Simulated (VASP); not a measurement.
A run of VASP 6.6.1 is set up as follows.

INCAR

```
  PREC = Accurate
  ENCUT = 600
  EDIFF = 1E-6
  ISMEAR = 0
  SIGMA = 0.016
  LREAL = F
  LASPH = T
  NELM = 120
  ALGO = Normal
  ISIF = 2
  LWAVE = F
  LCHARG = F
  GGA = PE
  NBANDS = 15
  GGA_COMPAT = F
```

Contents of KPOINTS:

```
Automatic mesh
0
Gamma
  9 9 9
```

POSCAR

```
YN
1.0
    0.0000000000      2.6479930000      2.6479930000
    2.6479930000      0.0000000000      2.6479930000
    2.6479930000      2.6479930000      0.0000000000
Y N
1 1
Direct
    0.0000000000      0.0000000000      0.0000000000
    0.2500000000      0.2500000000      0.2500000000
```

Potentials or basis: VASP PAW PBE potentials, release 64 (Y_sv, N).

Command:

```console
$ cat potpaw_PBE.64/Y_sv/POTCAR potpaw_PBE.64/N/POTCAR > POTCAR
$ mpirun -np 1 vasp_std > vasp.out
```

Problem. Estimate the band gap on the k mesh.

Solution. 2.08 eV, indirect (least direct gap 2.32 eV).

Problem. Estimate the pressure.

Solution. -1.3 GPa.

A k mesh can miss the band edges. PBE gaps usually lie below the measured ones, often by a third to a half.

The PBE single point behind this (2 atoms in its input) took 33 s of wall time on one MPI rank of Intel Xeon Platinum 8259CL (Skylake/Cascade Lake). The host was shared with other jobs, which can slow a run.
